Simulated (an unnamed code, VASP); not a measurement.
# SiGe: VASP beside the unnamed code

File INCAR:

```
SYSTEM = SiGe
PREC     = Accurate       ! precision mode
ENCUT    = 520            ! plane-wave cutoff, eV
EDIFF    = 1E-6           ! SCF threshold, eV
ISMEAR   = 0              ! smearing method
SIGMA    = 0.03           ! smearing width, eV
LREAL    = .False.        ! projectors in reciprocal space
LASPH    = .True.         ! aspherical terms in the spheres
NELM     = 60             ! most SCF steps
ALGO     = Normal         ! electronic algorithm
ISIF     = 2              ! what is computed and relaxed
LWAVE    = .False.        ! write WAVECAR
LCHARG   = .False.        ! write CHGCAR
GGA      = CA             ! functional
NBANDS   = 26             ! bands
```

Contents of KPOINTS:

```
regular mesh
0
Gamma
  12 12 6
  0 0 0
```

The input POSCAR:

```
SiGe
1.0
    3.9988411681      0.0000000000      0.0000000000
   -1.9994205841      3.4630980373      0.0000000000
    0.0000000000      0.0000000000      5.5088035932
Si Ge
2 2
Direct
    0.6666666667      0.3333333333      0.8745031008
    0.3333333333      0.6666666667      0.3745031008
    0.6666666667      0.3333333333      0.5004958992
    0.3333333333      0.6666666667      0.0004958992
```

Input for the unnamed code:

```yaml
crystal:
  lattice:
    - [3.9988411681, 0.0, 0.0]
    - [-1.9994205841, 3.4630980373, 0.0]
    - [0.0, 0.0, 5.5088035932]
  atoms:
    - { symbol: Si, position: [0.6666666667, 0.3333333333, 0.8745031008] }
    - { symbol: Si, position: [0.3333333333, 0.6666666667, 0.3745031008] }
    - { symbol: Ge, position: [0.6666666667, 0.3333333333, 0.5004958992] }
    - { symbol: Ge, position: [0.3333333333, 0.6666666667, 0.0004958992] }
basis:
  ecutwfc: 420
kpoints:
  mp_grid: { grid: [12, 12, 6] }
hamiltonian:
  xc: lda
  pseudopotentials: { kind: paw, paw: { folder: soft_1 } }
scf:
  occupations: { method: gaussian, width: 0.03 }
output:
  forces: true
  stress: true
  eigenvalues: true
```

Alike in both runs: task single point; functional LDA; k mesh 12 × 12 × 6; occupations gaussian, width 0.03 eV; no spin polarisation.

```csv
,VASP,unnamed code
version,VASP 6.6.1,unnamed code
potentials or method,"VASP PAW LDA potentials, release 64 (Si, Ge_d), cutoff 520 eV","scalar-relativistic, plane waves, PAW"
valence electrons in the cell,36,36
```

The unnamed code gave:

| Quantity | Value |
| --- | --- |
| gap on the k mesh at the Fermi level (eV) | none |
| pressure (GPa) | 15.1 |
| traceless stress, the component that is largest in VASP (GPa) | 40.54 |
| rms of the force components (eV/Å) | 2.454 |

Problem. Estimate VASP's values.

Solution. gap on the k mesh at the Fermi level (eV): none; pressure (GPa): 15.2; traceless stress, the component that is largest in VASP (GPa): 40.59; rms of the force components (eV/Å): 2.453.

LDA's correlation is that of Perdew and Zunger in VASP and of Perdew and Wang (1992) in the unnamed code. Atom by atom the forces differ by 0.001 eV/Å (rms over components). A gap of «none» marks a metal or a gap that the smearing closes.

Run times:

- unnamed code: 23 s of wall time on 1 thread of an Arm Neoverse N1, started by `dft run input.yaml --threads 1 --pin off --max-ram 2048MiB --backend cpu --events-out ev --progress --plain --runs-dir out`.

Each run was timed once on a shared host, so it is rough. A time includes anything else that the run computed. The unnamed code was a development build.
